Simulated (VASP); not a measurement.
Input of a VASP 6.6.1 run:

File INCAR:

```
PREC = Accurate
ENCUT = 600
EDIFF = 1E-6
ISMEAR = 0
SIGMA = 0.15
LREAL = F
LASPH = T
NELM = 80
ALGO = Normal
ISIF = 3
LWAVE = F
LCHARG = F
GGA = PE
IBRION = 2
NSW = 36
EDIFFG = -0.08
```

File KPOINTS:

```
regular mesh
0
Gamma
  4 4 2
```

File POSCAR:

```
Zn2Ga2O3
1.0
    3.8002666500      0.0000000000      0.0000000000
   -1.9001333200      3.2911274600      0.0000000000
    0.0000000000      0.0000000000      8.8440159400
Zn Ga O
2 2 3
Direct
    0.0000000000      0.0000000000      0.5000000000
    0.3333333300      0.6666666700      0.0000000000
    0.0000000000      0.0000000000      0.7260104400
    0.0000000000      0.0000000000      0.2739895600
    0.3333333300      0.6666666700      0.7835934400
    0.3333333300      0.6666666700      0.2164065600
    0.0000000000      0.0000000000      0.0000000000
```

Potentials or basis: VASP PAW PBE potentials, release 64 (Zn, Ga_d, O).

Launch:

```console
$ cat potpaw_PBE.64/Zn/POTCAR potpaw_PBE.64/Ga_d/POTCAR potpaw_PBE.64/O/POTCAR > POTCAR
$ mpirun -np 1 vasp_std > vasp.out
```

(1) Predict the space group after relaxing (to 0.1 Å).

(2) Predict the relaxed volume.

## Answers

(1) P-6m2 (No. 187).

(2) 14.35 Å³/atom.

Caveat: the k points lie up to 0.56 Å⁻¹ apart in the final cell; a cell axis changed by over 15 % at a fixed basis, so the end point is rough.

Time and hardware: the PBE cell relaxation behind this (7 atoms in its input) needed 7 min of wall time on one MPI rank of Intel Xeon 6975P-C (Granite Rapids). The host was shared with other jobs.
